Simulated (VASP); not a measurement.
Write the native input for VASP 6.6.1 that does the following.

```
Task                   : single point
Functional             : LDA
Potentials or basis    : VASP PAW LDA potentials, release 64 (Ta_pv, N)
Cutoff                 : 600 eV
k mesh                 : 8 × 8 × 8
Occupations            : gaussian, width 0.1 eV
Spin                   : no spin polarisation
Dipole correction      : no
Further INCAR settings : ALGO = Normal; EDIFF = 1e-06; NBANDS = 15
```

The structure of TaN lies in POSCAR:

```
TaN
1.0
    0.0000000000      2.1950000000      2.1950000000
    2.1950000000      0.0000000000      2.1950000000
    2.1950000000      2.1950000000      0.0000000000
Ta N
1 1
Direct
    0.0000000000      0.0000000000      0.0000000000
    0.5000000000      0.5000000000      0.5000000000
```

One way to write it, as run:

INCAR

```
  PREC = Accurate
  ENCUT = 600
  EDIFF = 1E-6
  ISMEAR = 0
  SIGMA = 0.1
  LREAL = False
  LASPH = True
  NELM = 120
  ALGO = Normal
  ISIF = 2
  LWAVE = False
  LCHARG = False
  NBANDS = 15
  GGA_COMPAT = False
```

KPOINTS

```
regular mesh
0
Gamma
  8 8 8
```

Potentials or basis: VASP PAW LDA potentials, release 64 (Ta_pv, N).

Launch:

```console
$ cat potpaw_LDA.64/Ta_pv/POTCAR potpaw_LDA.64/N/POTCAR > POTCAR
$ mpirun -np 1 vasp_std > vasp.out
```

It gave:

| Quantity | Value |
| --- | --- |
| Pressure | -8.1 GPa |
| Band gap on the k mesh | zero (bands 8 and 9 overlap by 4.04 eV) |

Caveat: the cell stands under tension; spin-orbit coupling is left out, which moves the levels of the heavy elements.

Run time: 13 s on 1 thread of Intel Xeon 8481C, on a shared host, peak memory 0.15 GiB.
